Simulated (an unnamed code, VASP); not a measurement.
**Sn: VASP beside the unnamed code**

File INCAR:

```
PREC = Accurate ; ENCUT = 520
EDIFF = 1E-6 ; ISMEAR = -1
SIGMA = 0.05 ; LREAL = F
LASPH = T ; NELM = 60
ALGO = Normal ; ISIF = 2
LWAVE = F ; LCHARG = F
GGA = PE ; NBANDS = 21
```

Contents of KPOINTS:

```
Automatic mesh
0
Gamma
  15 15 15
```

POSCAR

```
Sn
1.0
   -2.8568325061      2.8568325061      1.5584548677
    2.8568325061     -2.8568325061      1.5584548677
    2.8568325061      2.8568325061     -1.5584548677
Sn
2
Direct
    0.0000000000      0.0000000000      0.0000000000
    0.7500000000      0.2500000000      0.5000000000
```

Input for the unnamed code:

```yaml
crystal:
  lattice:
    - [-2.8568325061, 2.8568325061, 1.5584548677]
    - [2.8568325061, -2.8568325061, 1.5584548677]
    - [2.8568325061, 2.8568325061, -1.5584548677]
  atoms:
    - { symbol: Sn, position: [0.0, 0.0, 0.0] }
    - { symbol: Sn, position: [0.75, 0.25, 0.5] }
kpoints:
  mp_grid: { grid: [15, 15, 15] }
scf:
  occupations: { method: fermi_dirac, width: 0.05 }
hamiltonian:
  xc: pbe
  pseudopotentials: { kind: all_electron, lapw: { basis_error: 0.0005 } }
output:
  forces: true
  stress: true
  eigenvalues: true
```

Change from the starting cell: volume scaled by 0.9405.

Alike in both runs: task single point; functional PBE; k mesh 15 × 15 × 15; occupations fermi-dirac, width 0.05 eV; no spin polarisation.

|  | VASP | unnamed code |
| --- | --- | --- |
| version | VASP 6.6.1 | unnamed code |
| potentials or method | VASP PAW PBE potentials, release 64 (Sn_d), cutoff 520 eV | all-electron LAPW, scalar-relativistic |

VASP gave:

| Item | Value |
| --- | --- |
| pressure (GPa) | 6.8 |
| traceless stress, the component that is largest in VASP (GPa) | -0.79 |

Which values does the unnamed code return?

Pressure (GPa): 6.9; traceless stress, the component that is largest in VASP (GPa): -0.80.

The unnamed code ran all-electron here, and VASP with PAW potentials.
